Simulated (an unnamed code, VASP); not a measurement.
## One calculation of BaTe, two programs

INCAR

```
PREC = Accurate
ENCUT = 520
EDIFF = 1E-6
ISMEAR = 0
SIGMA = 0.01
LREAL = False
LASPH = True
NELM = 80
ALGO = Normal
ISIF = 2
LWAVE = False
LCHARG = False
NBANDS = 15
```

Contents of KPOINTS:

```
regular mesh
0
Gamma
  6 6 6
```

The input POSCAR:

```
BaTe
1.0
    0.0000000000      3.5323793482      3.5323793482
    3.5323793482      0.0000000000      3.5323793482
    3.5323793482      3.5323793482      0.0000000000
Ba Te
1 1
Direct
    0.0000000000      0.0000000000      0.0000000000
    0.5000000000      0.5000000000      0.5000000000
```

Input for the unnamed code:

```yaml
crystal:
  lattice:
    - [0.0, 3.5323793482, 3.5323793482]
    - [3.5323793482, 0.0, 3.5323793482]
    - [3.5323793482, 3.5323793482, 0.0]
  atoms:
    - { symbol: Ba, position: [0.0, 0.0, 0.0] }
    - { symbol: Te, position: [0.5, 0.5, 0.5] }
kpoints:
  mp_grid: { grid: [6, 6, 6] }
  band_path:
    path:
      - [0.0, 0.0, 0.0]
      - [0.5, 0.0, 0.5]
      - [0.625, 0.25, 0.625]
      - [0.375, 0.375, 0.75]
      - [0.5, 0.5, 0.5]
      - [0.5, 0.25, 0.75]
      - [0.0, 0.5, 0.5]
    npoints: 1
hamiltonian:
  xc: lda
scf:
  occupations: { method: fixed }
  n_extra_bands: 4
output:
  forces: true
  stress: true
  eigenvalues: true
  write_density: true
  write_potential: true
  elf: true
  volumetric_format: npy
```

Alike in both runs: task single point; functional LDA; k mesh 6 × 6 × 6; no spin polarisation.

```csv
,VASP,unnamed code
version,VASP 6.6.1,unnamed code
potentials or method,"VASP PAW LDA potentials, release 64 (Ba_sv, Te)","plane waves, PAW"
plane-wave cutoff (eV),520,420
occupations,"gaussian, width 0.01 eV",fixed
valence electrons in the cell,16,26
```

|  | VASP | unnamed code | unnamed code less VASP |
| --- | --- | --- | --- |
| gap on the k mesh at the Fermi level (eV) | 1.45 | 1.53 | +0.085 |
| pressure (GPa) | -2.2 | -2.5 | -0.34 |

LDA's correlation is that of Perdew and Zunger in VASP and of Perdew and Wang (1992) in the unnamed code. VASP's potentials hold 16 valence electrons a cell and the unnamed code's 26, so a difference there can come from the potentials and not from the codes.

Neither program's run includes spin-orbit coupling.

Run times:

|  | unnamed code | VASP |
| --- | --- | --- |
| wall time | 2.7 s | not given |
| run on | 2 threads | 1 core |
| processor | not recorded | Intel Xeon Platinum 8275CL (Skylake/Cascade Lake) |
| launch command | `dft run input.yaml --threads 2 --pin off --max-ram 2211MiB --backend cpu --events-out ev --progress --plain --runs-dir out` | `mpirun -np 1 vasp_std > vasp.out` |

Each time is that of a single run on a shared host, so it is rough. A run may also have computed things that aren't shown. The unnamed code was a development build. These times show the scale of the cost.
